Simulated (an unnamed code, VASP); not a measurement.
## One calculation of OsCl, two programs

```
Os Cl
1.0
     3.08107    0.00000    0.00000
     0.00000    3.08107    0.00000
     0.00000    0.00000    3.08107
Os Cl
1 1
Direct
  0.00000 0.00000 0.00000
  0.50000 0.50000 0.50000
```

Alike in both runs: functional PBE; k mesh 6 × 6 × 6; occupations gaussian, width 0.1 eV; collinear spin.

The unnamed code relaxed the structure, and its values are those at the end. VASP's run is a single point on that final structure, the one shown.

|  | VASP | unnamed code |
| --- | --- | --- |
| version | VASP 6.6.1 | unnamed code |
| potentials or method | VASP PAW PBE potentials, release 64 (Os, Cl) | scalar-relativistic, plane waves, PAW |
| plane-wave cutoff (eV) | 520 | 420 |
| valence electrons in the cell | 15 | 23 |

|  | VASP | unnamed code | unnamed code less VASP |
| --- | --- | --- | --- |
| gap on the k mesh at the Fermi level (eV) | none | none | - |
| pressure (GPa) | 0.7 | 0.0 | -0.74 |
| net moment per atom (μB) | 0.00 | 0.00 | -0.002 |

A gap of «none» marks a metal or a gap that the smearing closes. VASP's potentials hold 15 valence electrons a cell and the unnamed code's 23, so a difference there can come from the potentials and not from the codes. The unnamed code's warnings: seeded moment not kept.

Spin-orbit coupling is off throughout.

How long it took:

- unnamed code: 16 s of wall time on 1 thread of an Arm Neoverse V1, started by `dft run input.yaml --threads 1 --pin off --max-ram 2560MiB --backend cpu --events-out ev --progress --plain --runs-dir out`.

Each run was timed once on a shared host, so it is rough. The unnamed code's time covers its whole relaxation, of 6 steps. The unnamed code was a development build. These times show the scale of the cost.
